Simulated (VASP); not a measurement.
Set up this calculation in VASP 6.6.1, as the native input.

| Item | Value |
| --- | --- |
| Task | single point |
| Functional | PBEsol |
| Potentials or basis | VASP PAW PBE potentials, release 64 (Sr_sv) |
| Cutoff | 520 eV |
| k mesh | 12 × 12 × 6 |
| Occupations | gaussian, width 0.1 eV |
| Spin | no spin polarisation |
| Dipole correction | no |
| Further INCAR settings | ALGO = Fast; EDIFF = 1e-06; NBANDS = 17 |

The structure of Sr lies in POSCAR:

```
Sr
1.0
    4.1885223735      0.0000000000      0.0000000000
   -2.0942611867      3.6273667798      0.0000000000
    0.0000000000      0.0000000000      6.8727838802
Sr
2
Direct
    0.3333333333      0.6666666667      0.2500000000
    0.6666666667      0.3333333333      0.7500000000
```

This isn't the form of Sr at room conditions, which is fcc.

The input as run:

INCAR

```
SYSTEM = Sr
PREC     = Accurate       ! precision mode
ENCUT    = 520            ! plane-wave cutoff, eV
EDIFF    = 1E-6           ! SCF threshold, eV
ISMEAR   = 0              ! smearing method
SIGMA    = 0.1            ! smearing width, eV
LREAL    = .FALSE.        ! projectors in reciprocal space
LASPH    = .TRUE.         ! aspherical terms in the spheres
NELM     = 100            ! most SCF steps
ALGO     = Fast           ! electronic algorithm
ISIF     = 2              ! what is computed and relaxed
LWAVE    = .FALSE.        ! write WAVECAR
LCHARG   = .FALSE.        ! write CHGCAR
GGA      = PS             ! functional
NBANDS   = 17             ! bands
```

KPOINTS

```
Automatic mesh
0
G
  12 12 6
  0 0 0
```

Potentials or basis: VASP PAW PBE potentials, release 64 (Sr_sv).

Run with:

```sh
$ cat potpaw_PBE.64/Sr_sv/POTCAR > POTCAR
$ mpirun -np 1 vasp_std > vasp.out
```

It gave:

* Pressure: 0.1 GPa
* Band gap on the k mesh: zero (bands 10 and 11 overlap by 0.23 eV)

Caveat: the PAW data sets were made with another functional, which shifts forces and pressure a little.

Run time: 2.5 min on 1 thread of AMD EPYC 7R13 Processor (Zen 3) (shared host), peak memory 0.26 GiB.
